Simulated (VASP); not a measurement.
## AlN: electric field gradients with PBE

AlN:

```
CELL_PARAMETERS angstrom
0.00000 1.94447 1.94447
1.94447 0.00000 1.94447
1.94447 1.94447 0.00000
ATOMIC_POSITIONS crystal
Al 0.00000 0.00000 0.00000
N 0.50000 0.50000 0.50000
```

This cell differs from its parent crystal: volume scaled by 0.95.

```yaml
Program: VASP 6.6.1
Task: electric field gradients
Functional: PBE
Potentials_or_basis: VASP PAW PBE potentials, release 64 (Al, N)
Cutoff: 520 eV
k_mesh: 10 × 10 × 10
Occupations: fermi-dirac, width 0.02 eV
Spin: no spin polarisation
Dipole_correction: no
Further_INCAR_settings: ALGO = Normal; EDIFF = 1e-08; NBANDS = 11
```

* Pressure: 44.9 GPa
* Band gap on the k mesh: 5.08 eV, indirect (least direct gap 7.47 eV)

Levels at points of the mesh, in eV from the valence-band top:
```
           k point  band 1  band 2  band 3  band 4  band 5  band 6  band 7  band 8
(0.00, 0.00, 0.00)  -18.66    0.00    0.00    0.00    7.47   12.54   12.54   12.54
(0.50, 0.00, 0.00)  -14.92   -9.09   -1.31   -1.31    6.90   11.98   11.98   15.06
(0.50, 0.50, 0.00)  -13.77   -8.20   -3.11   -3.11    5.08    5.79   15.54   19.18
```

Wall time 9.2 s on 1 thread of Intel Xeon 8259CL, on a shared host, peak memory 0.12 GiB.

Caveat: without QUAD_EFG the Cq values of the log hold for a quadrupole moment of 1 mb, not for the nuclei. A k mesh can miss the band edges.
